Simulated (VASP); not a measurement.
# Ge2P2Pb: single point with PBEsol

Ge2P2Pb:

```
Ge P Pb
1.0
     6.07748   -3.16302    0.14218
     6.07748    3.16302    0.14218
    -3.71965    0.00000    5.86540
Ge P Pb
4 4 2
Direct
  0.56936 0.32813 0.34672
  0.32813 0.56936 0.84672
  0.82044 0.73855 0.31902
  0.73855 0.82044 0.81902
  0.22915 0.41762 0.44772
  0.41762 0.22915 0.94772
  0.54814 0.71944 0.42718
  0.71944 0.54814 0.92718
  0.03320 0.09616 0.70936
  0.09616 0.03320 0.20936
```

```yaml
Program: VASP 6.6.1
Task: single point
Functional: PBEsol
Potentials_or_basis: VASP PAW PBE potentials, release 64 (Ge_d, P, Pb_d)
Cutoff: 500 eV
k_mesh: 4 × 4 × 4
Occupations: fermi-dirac, width 0.03 eV
Spin: no spin polarisation
```

```json
{
  "Pressure": "-0.1 GPa",
  "Largest force": "0.013 eV/Å",
  "Band gap on the k mesh": "zero (bands 52 and 53 overlap by 1.33 eV)"
}
```

Forces on the atoms (eV/Å):
```
Ge   0.004  0.002  0.000
Ge   0.004 -0.002  0.000
Ge   0.001 -0.003 -0.001
Ge   0.001  0.003 -0.001
P    0.003  0.004  0.005
P    0.003 -0.004  0.005
P    0.000 -0.006  0.008
P    0.000  0.006  0.008
Pb  -0.007 -0.001 -0.011
Pb  -0.007  0.001 -0.011
```

Levels at points of the mesh, in eV from the Fermi level:
```csv
k point,band 49,band 50,band 51,band 52,band 53,band 54,band 55,band 56
"(0.00, 0.00, 0.00)",-1.59,-0.65,-0.35,0.52,0.82,1.73,1.98,2.05
"(0.50, 0.00, 0.00)",-1.73,-1.06,-0.73,-0.26,-0.04,0.97,1.31,1.74
"(0.50, 0.50, 0.00)",-2.18,-1.83,-1.14,-0.89,-0.81,1.00,1.45,1.64
"(0.00, 0.00, 0.50)",-1.26,-1.26,0.24,0.24,0.84,0.84,1.68,1.68
"(0.50, 0.00, 0.50)",-1.68,-1.21,-1.01,-0.22,0.40,0.85,1.58,1.73
"(0.50, 0.50, 0.50)",-1.69,-1.69,-0.63,-0.63,0.91,0.91,1.39,1.39
```

Run time: 8.8 min on 1 thread of Intel Xeon 8481C, on a shared host, peak memory 0.53 GiB.

Caveat: the PAW data sets were made with another functional, which shifts forces and pressure a little; spin-orbit coupling is left out, which moves the levels of the heavy elements.
